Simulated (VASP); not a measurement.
# PbF2: single point with revPBE+D3(BJ)

PbF2:

```
CELL_PARAMETERS angstrom
0.00000 2.95795 2.95795
2.95795 0.00000 2.95795
2.95795 2.95795 0.00000
ATOMIC_POSITIONS crystal
Pb 0.00000 0.00000 0.00000
F 0.75000 0.75000 0.75000
F 0.25000 0.25000 0.25000
```

```
Program                : VASP 6.6.1
Task                   : single point
Functional             : revPBE
Dispersion             : D3(BJ)
Potentials or basis    : VASP PAW PBE potentials, release 64 (Pb_d, F)
Cutoff                 : 600 eV
k mesh                 : 4 × 4 × 4
Occupations            : gaussian, width 0.1 eV
Spin                   : no spin polarisation
Dipole correction      : no
Further INCAR settings : ALGO = Normal; EDIFF = 1e-06; NBANDS = 21
```

| Property | Result |
| --- | --- |
| Pressure | 2.8 GPa |
| Band gap on the k mesh | 4.52 eV (least direct gap 4.66 eV) |
| Dispersion energy per atom | -0.291 eV |

Levels at points of the mesh, in eV from the valence-band top:
```tsv
k point	band 12	band 13	band 14	band 15	band 16	band 17
(0.00, 0.00, 0.00)	-2.01	-2.01	-2.01	6.86	6.86	6.86
(0.50, 0.00, 0.00)	-2.17	-2.17	-0.04	5.16	7.75	7.75
(0.50, 0.50, 0.00)	-1.59	-1.59	-0.14	4.52	7.99	7.99
```

Wall time 24 s on 1 thread of Intel Xeon 8259CL, on a shared host, peak memory 0.21 GiB.

Caveat: the k points lie up to 0.46 Å⁻¹ apart; the PAW data sets were made with another functional, which shifts forces and pressure a little; spin-orbit coupling is left out, which moves the levels of the heavy elements. A k mesh can miss the band edges.
